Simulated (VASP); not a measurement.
# Li2YAl3 (P6/mmm) in VASP: a series of runs, part 2 of 2

VASP 6.6.1.

### Step 4. Relaxation of cell and atoms, PBE

This run uses another cell than the first one, of 21.61 Å³/atom.

Contents of INCAR:

```
ALGO = Fast
EDIFF = 1E-6
EDIFFG = -0.01
ENCUT = 600
GGA = PE
IBRION = 2
ISIF = 3
ISMEAR = 0
LASPH = T
LCHARG = F
LREAL = F
LWAVE = F
NELM = 60
NSW = 100
PREC = Accurate
SIGMA = 0.1
```

Contents of KPOINTS:

```
k-points
0
Gamma
  12 12 8
```

Contents of POSCAR:

```
Li2YAl3
1.0
    5.0900360598      0.0000000000      0.0000000000
   -2.5450180299      4.4081005340      0.0000000000
    0.0000000000      0.0000000000      5.7787304099
Li Y Al
2 1 3
Direct
    0.3333333333      0.6666666667      0.0000000000
    0.6666666667      0.3333333333      0.0000000000
    0.0000000000      0.0000000000      0.5000000000
    0.3333333333      0.6666666667      0.5000000000
    0.6666666667      0.3333333333      0.5000000000
    0.0000000000      0.0000000000      0.0000000000
```

Potentials or basis: VASP PAW PBE potentials, release 64 (Li_sv, Y_sv, Al).

Launch:

```
cat potpaw_PBE.64/Li_sv/POTCAR potpaw_PBE.64/Y_sv/POTCAR potpaw_PBE.64/Al/POTCAR > POTCAR
mpirun -np 1 vasp_std > vasp.out
```

OUTCAR:

```text
EDIFF = 1E-6
   EDIFFG = -0.01
   ENCUT = 600
   GGA = PE
   IBRION = 2
   ISIF = 3
   ISMEAR = 0
   LASPH = T
   LREAL = F
   NELM = 60
   NSW = 100
   PREC = Accurate

 ion  position               nearest neighbor table
   1  0.333  0.667  0.000-   4 2.89   4 2.89   6 2.94   6 2.94   6 2.94
   2  0.667  0.333  0.000-   5 2.89   5 2.89   6 2.94   6 2.94   6 2.94
   3  0.000  0.000  0.500-   6 2.89   6 2.89   4 2.94   5 2.94   5 2.94   4 2.94   5 2.94   4 2.94

   4  0.333  0.667  0.500-   1 2.89   1 2.89   3 2.94   5 2.94   5 2.94   3 2.94   3 2.94   5 2.94

   5  0.667  0.333  0.500-   2 2.89   2 2.89   3 2.94   4 2.94   4 2.94   3 2.94   3 2.94   4 2.94

   6  0.000  0.000  0.000-   3 2.89   3 2.89   1 2.94   2 2.94   2 2.94   1 2.94   2 2.94   1 2.94

  LATTYP: Found a hexagonal cell.
 ALAT       =     5.0900360598
 C/A-ratio  =     1.1353024501

  Lattice vectors:

 A1 = (   5.0900360598,   0.0000000000,   0.0000000000)
 A2 = (  -2.5450180299,   4.4081005340,   0.0000000000)
 A3 = (   0.0000000000,   0.0000000000,   5.7787304099)

Analysis of symmetry for initial positions (statically):
=====================================================================
 Subroutine PRICEL returns:
 Original cell was already a primitive cell.

 Routine SETGRP: Setting up the symmetry group for a
 hexagonal supercell.

 Subroutine GETGRP returns: Found 24 space group operations
 (whereof 24 operations were pure point group operations)
 out of a pool of 24 trial point group operations.

The static configuration has the point symmetry D_6h.

Analysis of symmetry for dynamics (positions and initial velocities):
=====================================================================
 Subroutine PRICEL returns:
 Original cell was already a primitive cell.

 Routine SETGRP: Setting up the symmetry group for a
 hexagonal supercell.

 Subroutine GETGRP returns: Found 24 space group operations
 (whereof 24 operations were pure point group operations)
 out of a pool of 24 trial point group operations.

[... 140 lines left out ...]
 non-spin polarized calculation
 RMM-DIIS sequential band-by-band and
 Gauss-broadening in eV      SIGMA  =   0.10
  energy-cutoff  :      600.00
  volume of cell :      129.66
 maximum number of plane-waves:      4353
 NGX is ok and might be reduce to    42

--------------------------------------- Ionic step        1  -------------------------------------------

 number of electron      25.9999994 magnetization

 Free energy of the ion-electron system (eV)
  ---------------------------------------------------
  ext. energy  EPLUGINS =         0.00000000
  ---------------------------------------------------
  free energy    TOTEN  =       -20.83615934 eV

  energy without entropy =      -20.81682572  energy(sigma->0) =      -20.82649253

------------------------ aborting loop because EDIFF is reached ----------------------------------------

  FORCE on cell =-STRESS in cart. coord.  units (eV):
  Direction    XX          YY          ZZ          XY          YZ          ZX
  --------------------------------------------------------------------------------------
  -------------------------------------------------------------------------------------
  Total        0.3572654      0.3572654     -0.3026495      0.0000000     -0.0000000      0.0000000
  in kB        4.4146543      4.4146543     -3.7397780      0.0000000     -0.0000000      0.0000000
  external PRESSURE =       1.6965102 kB  Pullay stress =       0.0000000 kB
[... 187 lines left out ...]
--------------------------------------- Ionic step        6  -------------------------------------------

 number of electron      25.9999998 magnetization

 Free energy of the ion-electron system (eV)
  ---------------------------------------------------
  ext. energy  EPLUGINS =         0.00000000
  ---------------------------------------------------
  free energy    TOTEN  =       -20.83825244 eV

  energy without entropy =      -20.81948960  energy(sigma->0) =      -20.82887102

 E-fermi :   3.6550     XC(G=0):  -8.8106

 val. band max:        3.6478049477   @ k =   0.4167  -0.0000   0.0000
 cond. band min:       3.6569173823   @ k =   0.2500   0.1667   0.0000
 fundamental gap:      0.0091124346
 Fermi energy:         3.6549531832

 k-point     1 :       0.0000    0.0000    0.0000
  band No.  band energies     occupation
      1     -42.8613      2.00000
      2     -42.8480      2.00000
      3     -38.6896      2.00000
      4     -18.8397      2.00000
      5     -18.8397      2.00000
      6     -18.6755      2.00000
[... 457 lines left out ...]
      4     -18.8555      2.00000
      5     -18.8431      2.00000
      6     -18.6750      2.00000
[... 9 lines left out ...]
     16       4.8276      0.00000
     17       5.5756      0.00000

 [... further k-points ...]

------------------------ aborting loop because EDIFF is reached ----------------------------------------

  FORCE on cell =-STRESS in cart. coord.  units (eV):
  Direction    XX          YY          ZZ          XY          YZ          ZX
  --------------------------------------------------------------------------------------
  -------------------------------------------------------------------------------------
  Total       -0.0089053     -0.0089053     -0.0218633     -0.0000000      0.0000000      0.0000000
  in kB       -0.1096347     -0.1096347     -0.2691630     -0.0000000      0.0000000      0.0000000
  external PRESSURE =      -0.1628108 kB  Pullay stress =       0.0000000 kB
[... 21 lines left out ...]
  FREE ENERGIE OF THE ION-ELECTRON SYSTEM (eV)
  ---------------------------------------------------
  free  energy   TOTEN  =       -20.8382524355 eV

  energy  without entropy=      -20.8194895969  energy(sigma->0) =      -20.82887102

 reached required accuracy - stopping structural energy minimisation
```

Run time: 15 min. Hardware: 1 thread of Intel Xeon 6975P-C (Granite Rapids), shared host; peak memory 0.52 GiB.

What came out:

```yaml
Free_energy: -20.8383 eV
Relaxed_volume: 21.69 Å³/atom
Relaxed_cell: a = 5.110 Å, b = 5.110 Å, c = 5.754 Å, α = 90.00°, β = 90.00°, γ = 120.00°
Space_group_after_relaxing_to_0.1_Å: P6/mmm (No. 191)
Energy_gained_by_relaxing: 0.3 meV/atom
Ionic_steps: 6
Pressure_after_relaxing: 0.0 GPa
Band_gap_on_the_k_mesh: zero (bands 13 and 14 overlap by 0.84 eV)
```

The path:
```csv
step,energy change (eV),largest force (eV/Å),pressure (GPa),volume (Å³)
1,0.0000,0.0000,0.17,129.66
2,-0.0018,0.0000,0.00,130.09
3,-0.0020,0.0000,-0.04,130.25
4,-0.0021,0.0000,-0.06,130.30
5,-0.0021,0.0000,-0.06,130.28
6,-0.0021,0.0000,-0.02,130.14
```

Final structure:
```
CELL_PARAMETERS angstrom
5.11030 0.00000 0.00000
-2.55515 4.42565 0.00000
0.00000 0.00000 5.75422
ATOMIC_POSITIONS crystal
Li 0.33333 0.66667 0.00000
Li 0.66667 0.33333 0.00000
Y 0.00000 0.00000 0.50000
Al 0.33333 0.66667 0.50000
Al 0.66667 0.33333 0.50000
Al 0.00000 0.00000 0.00000
```

Caveat: the cutoff is under 1.25 times the usual one of these potentials, so pressure, stress and relaxed cells hold a basis-set (Pulay) error.

### Step 5. Overview

```tsv
task	cell	k mesh	cutoff (eV)	gap on the mesh (eV)	pressure (GPa)	relaxed volume (Å³/atom)
relaxation of cell and atoms	relaxed from a = 4.745, b = 4.745, c = 5.831 Å, angles 90.0, 90.0, 120.0°, 6 atoms	6 × 6 × 4	600	none	0.1	21.58
single point	a = 5.113, b = 5.113, c = 5.758 Å, angles 90.0, 90.0, 120.0°, 6 atoms	12 × 12 × 8	520	none	-	-
relaxation of cell and atoms	relaxed from a = 5.090, b = 5.090, c = 5.779 Å, angles 90.0, 90.0, 120.0°, 6 atoms	12 × 12 × 8	600	none	0.0	21.69
```

Alike in all rows: level PBE; potentials or basis VASP PAW PBE potentials, release 64 (Li_sv, Y_sv, Al); no spin polarisation; smearing gaussian 0.1 eV.

Caveats: the cutoff is under 1.25 times the usual one of these potentials, so pressure, stress and relaxed cells hold a basis-set (Pulay) error.

Total energies depend on the potentials used, so only differences within one code and one set of settings carry meaning.
